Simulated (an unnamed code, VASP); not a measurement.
**Two plane-wave programs on TiC**

```
Ti C
1.0
     0.00000   -2.14669   -2.14669
     0.00000    2.14669   -2.14669
     4.29337    0.00000    0.00000
Ti C
2 2
Cartesian
  2.1467 -0.2625 -2.1467
  0.0000 0.2625 0.0000
  0.0000 0.0642 -2.1467
  2.1467 -0.0642 0.0000
```

Change from the starting cell: mode 4 (296.5 1/cm) frozen in, largest displacement +0.263 Å.

Alike in both runs: task single point; functional PBEsol; k mesh 20 × 20 × 14; occupations gaussian, width 0.15 eV; no spin polarisation.

```csv
,VASP,unnamed code
version,VASP 6.6.1,unnamed code
potentials or method,"VASP PAW PBE potentials, release 64 (Ti_sv, C)","scalar-relativistic, plane waves, PAW"
plane-wave cutoff (eV),520,420
valence electrons in the cell,32,32
```

The unnamed code gave:

* gap on the k mesh at the Fermi level (eV): none
* pressure (GPa): 9.3
* traceless stress, the component that is largest in VASP (GPa): -13.33
* rms of the force components (eV/Å): 1.827

Question: Estimate VASP's values.

Answer: gap on the k mesh at the Fermi level (eV): none; pressure (GPa): 9.6; traceless stress, the component that is largest in VASP (GPa): -13.36; rms of the force components (eV/Å): 1.830.

VASP's potentials were made for PBE, not for PBEsol. Atom by atom the forces differ by 0.008 eV/Å (rms over components). A gap of «none» marks a metal or a gap that the smearing closes.

How long it took:

- unnamed code: 23 s of wall time on 2 threads of an Arm Neoverse V2, started by `dft run input.yaml --threads 2 --pin off --max-ram 5120MiB --backend cpu --events-out ev --progress --plain --runs-dir out`.

Each time is that of a single run on a shared host, so it is rough. A time includes anything else that the run computed. The unnamed code was a development build. These times show the scale of the cost.
